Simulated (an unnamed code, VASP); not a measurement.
BTe in VASP and in the unnamed code

File INCAR:

```
PREC = Accurate
ENCUT = 500
EDIFF = 1E-6
ISMEAR = 0
SIGMA = 0.1
LREAL = False
LASPH = True
NELM = 120
ALGO = Normal
ISIF = 2
LWAVE = False
LCHARG = False
GGA = PE
NBANDS = 17
GGA_COMPAT = False
```

File KPOINTS:

```
Automatic mesh
0
Gamma
  6 6 4
```

File POSCAR:

```
BTe
1.0
    3.8859408210      0.0000000000      0.0000000000
   -1.9429704105      3.3653234686      0.0000000000
    0.0000000000      0.0000000000      5.5513444956
B Te
2 2
Direct
    0.0000000000      0.0000000000      0.0000000000
    0.0000000000      0.0000000000      0.5000000000
    0.3333333333      0.6666666667      0.2500000000
    0.6666666667      0.3333333333      0.7500000000
```

Input for the unnamed code:

```yaml
crystal:
  lattice:
    - [3.885940821, 0.0, 0.0]
    - [-1.9429704105, 3.3653234686, 0.0]
    - [0.0, 0.0, 5.5513444956]
  atoms:
    - { symbol: B, position: [0.0, 0.0, 0.0] }
    - { symbol: B, position: [0.0, 0.0, 0.5] }
    - { symbol: Te, position: [0.3333333333, 0.6666666667, 0.25] }
    - { symbol: Te, position: [0.6666666667, 0.3333333333, 0.75] }
basis:
  ecutwfc: 420
kpoints:
  mp_grid: { grid: [6, 6, 4] }
hamiltonian:
  xc: pbe
scf:
  occupations: { method: gaussian, width: 0.1 }
  lower_state_search: "off"
output:
  forces: true
  stress: true
  eigenvalues: true
```

Alike in both runs: task single point; functional PBE; k mesh 6 × 6 × 4; occupations gaussian, width 0.1 eV; no spin polarisation.

|  | VASP | unnamed code |
| --- | --- | --- |
| version | VASP 6.6.1 | unnamed code |
| potentials or method | VASP PAW PBE potentials, release 64 (B, Te) | scalar-relativistic, plane waves, PAW |
| plane-wave cutoff (eV) | 500 | 420 |
| valence electrons in the cell | 18 | 38 |

```csv
,VASP,unnamed code,unnamed code less VASP
gap on the k mesh at the Fermi level (eV),none,none,-
pressure (GPa),-1.7,-1.6,+0.05
"traceless stress, the component that is largest in VASP (GPa)",12.23,12.24,+0.016
```

A gap of «none» marks a metal or a gap that the smearing closes. VASP's potentials hold 18 valence electrons a cell and the unnamed code's 38, so a difference there can come from the potentials and not from the codes.

Neither program's run includes spin-orbit coupling.

How long it took:

- unnamed code: 2 s of wall time on 1 thread of an Intel Xeon 6975P-C (Granite Rapids), started by `dft run input.yaml --threads 1 --pin off --max-ram 2560MiB --backend cpu --events-out ev --progress --plain --runs-dir out`.

Each run was timed once on a host shared with other jobs, which can slow it. A time includes anything else that the run computed. The unnamed code was a development build. These times show the scale of the cost.
